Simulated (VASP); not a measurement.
Here is a VASP 6.6.1 calculation.

The input INCAR:

```
SYSTEM = GaBiO2
ALGO = Normal ; EDIFF = 1E-6
ENCUT = 600 ; GGA = PE
GGA_COMPAT = .False. ; ISIF = 2
ISMEAR = 0 ; LASPH = .True.
LCHARG = .True. ; LELF = .True.
LREAL = .False. ; LVHAR = .True.
LWAVE = .False. ; NBANDS = 28
NELM = 120 ; PREC = Accurate
SIGMA = 0.15
```

File KPOINTS:

```
k-points
0
Gamma
  4 4 3
  0 0 0
```

POSCAR

```
GaBiO2
1.0
    3.3751468543      0.0000000027      0.0000000000
   -1.6875734295      2.9229629160      0.0000000000
    0.0000000000      0.0000000000      6.7437634441
Ga Bi O
1 1 2
Direct
    0.0000000000      0.0000000000      0.9864358731
    0.6666666667      0.3333333333      0.4804657835
    0.6666666667      0.3333333333      0.0584461511
    0.0000000000      0.0000000000      0.7106531823
```

Potentials or basis: VASP PAW PBE potentials, release 64 (Ga_d, Bi_d, O).

Launch:

```console
$ cat potpaw_PBE.64/Ga_d/POTCAR potpaw_PBE.64/Bi_d/POTCAR potpaw_PBE.64/O/POTCAR > POTCAR
$ mpirun -np 1 vasp_std > vasp.out
```

**Question.** Estimate the largest force.

**Answer.** 0.068 eV/Å.

**Question.** What does it give for the pressure?

**Answer.** 0.3 GPa.

**Question.** Estimate the band gap on the k mesh.

**Answer.** 0.10 eV.

Stress tensor (GPa, compression positive):
```
0.16 0.00 0.00
0.00 0.16 0.00
0.00 0.00 0.52
```

Caveat: the k points lie up to 0.54 Å⁻¹ apart; spin-orbit coupling is left out, which moves the levels of the heavy elements. A k mesh can miss the band edges.

Run time: the PBE single point behind this (4 atoms in its input) took 27 s on one MPI rank of Intel Xeon 8481C. The host was shared with other jobs, which can slow a run.
